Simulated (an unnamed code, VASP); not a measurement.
BaHf2O5: VASP beside the unnamed code

```
CELL_PARAMETERS angstrom
2.09925 -6.67608 0.00000
2.09925 6.67608 0.00000
0.00000 0.00000 4.11257
ATOMIC_POSITIONS crystal
Ba 0.50000 0.50000 0.00000
Hf 0.84271 0.15729 0.50000
Hf 0.15729 0.84271 0.50000
O 0.86055 0.13945 0.00000
O 0.13945 0.86055 0.00000
O 0.00000 0.00000 0.50000
O 0.32128 0.67872 0.50000
O 0.67872 0.32128 0.50000
```

Alike in both runs: functional PBE; k mesh 6 × 6 × 6; occupations gaussian, width 0.02 eV; no spin polarisation.

The unnamed code relaxed the structure, and its values are those at the end. VASP's run is a single point on that final structure, the one shown.

|  | VASP | unnamed code |
| --- | --- | --- |
| version | VASP 6.6.1 | unnamed code |
| potentials or method | VASP PAW PBE potentials, release 64 (Ba_sv, Hf_pv, O) | scalar-relativistic, plane waves, PAW |
| plane-wave cutoff (eV) | 520 | 420 |
| valence electrons in the cell | 60 | 92 |

VASP gave:

```
gap on the k mesh at the Fermi level (eV) : 3.22
least direct gap on the mesh (eV)         : 3.47
pressure (GPa)                            : -1.1
rms of the force components (eV/Å)        : 0.042
```

**Question.** Estimate the unnamed code's values.

**Answer.** gap on the k mesh at the Fermi level (eV): 3.28; least direct gap on the mesh (eV): 3.48; pressure (GPa): 0.0; rms of the force components (eV/Å): 0.002.

The functional is the same, so the differences come from potentials, cutoffs and numerics. VASP's potentials hold 60 valence electrons a cell and the unnamed code's 92, so a difference there can come from the potentials and not from the codes.

Spin-orbit coupling is off throughout.

Time and hardware:

- unnamed code: 50 s of wall time on 1 thread of an Intel Xeon 6975P-C (Granite Rapids), started by `dft run input.yaml --threads 1 --pin off --max-ram 2560MiB --backend cpu --events-out ev --progress --plain --runs-dir out`.

Each time is that of a single run on a shared host, so it is rough. The unnamed code's time covers its whole relaxation, of 5 steps. The unnamed code was a development build.
